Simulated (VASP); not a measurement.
HoAuCl4:

```
Ho Au Cl
1.0
     5.07483    0.00000    0.00000
    -2.53741    4.39493    0.00000
     0.00000    0.00000    7.62518
Ho Au Cl
1 1 4
Direct
  0.00000 0.00000 0.50000
  0.00000 0.00000 0.00000
  0.33333 0.66667 0.76996
  0.33333 0.66667 0.23004
  0.66667 0.33333 0.23004
  0.66667 0.33333 0.76996
```

The cell was generated, and may not be a known phase.

* Program: VASP 6.6.1
* Task: relaxation of cell and atoms
* Functional: PBE
* Potentials or basis: VASP PAW PBE potentials, release 64 (Ho_3, Au, Cl), 4f in core
* Cutoff: 500 eV
* k mesh: 6 × 6 × 2
* Occupations: gaussian, width 0.1 eV
* Spin: no spin polarisation

At the start: pressure -6.4 GPa; volume 28.34 Å³/atom.

Question: Where does the relaxation end?

Answer: Over 10 steps the energy falls by 378.1 meV/atom and the volume is 21.88 Å³/atom (-22.8 %); space group P6/mmm (No. 191, to 0.1 Å) before and after.

Step by step:
```tsv
step	energy change (eV)	largest force (eV/Å)	pressure (GPa)	volume (Å³)
1	0.0000	1.1964	-6.43	170.07
2	-1.5810	1.0929	-3.58	143.25
3	-1.9532	0.9889	0.49	129.22
4	-1.9551	0.9667	1.42	127.00
5	-2.1426	0.5109	0.99	127.72
6	-2.2216	0.0346	0.90	128.61
7	-2.2664	0.0809	-0.15	131.86
8	-2.2665	0.0845	-0.17	131.94
9	-2.2683	0.0534	0.06	131.51
10	-2.2685	0.0375	0.18	131.29
```

Final structure:
```
CELL_PARAMETERS angstrom
4.82548 0.00000 0.00000
-2.41274 4.17899 0.00000
0.00000 0.00000 6.51038
ATOMIC_POSITIONS crystal
Ho 0.00000 0.00000 0.50000
Au 0.00000 0.00000 0.00000
Cl 0.33333 0.66667 0.73252
Cl 0.33333 0.66667 0.26748
Cl 0.66667 0.33333 0.26748
Cl 0.66667 0.33333 0.73252
```

Caveat: the k points lie up to 0.48 Å⁻¹ apart in the final cell; the volume moved by over 15 % at a fixed basis, so the end points are rough; the run has no spin polarisation.

Timing: the PBE cell relaxation behind this (6 atoms in its input) took 11 min of wall time on one MPI rank of Intel Xeon Platinum 8488C (Sapphire Rapids). Launch command: `mpirun -np 1 vasp_std > vasp.out`. The host was shared with other jobs.
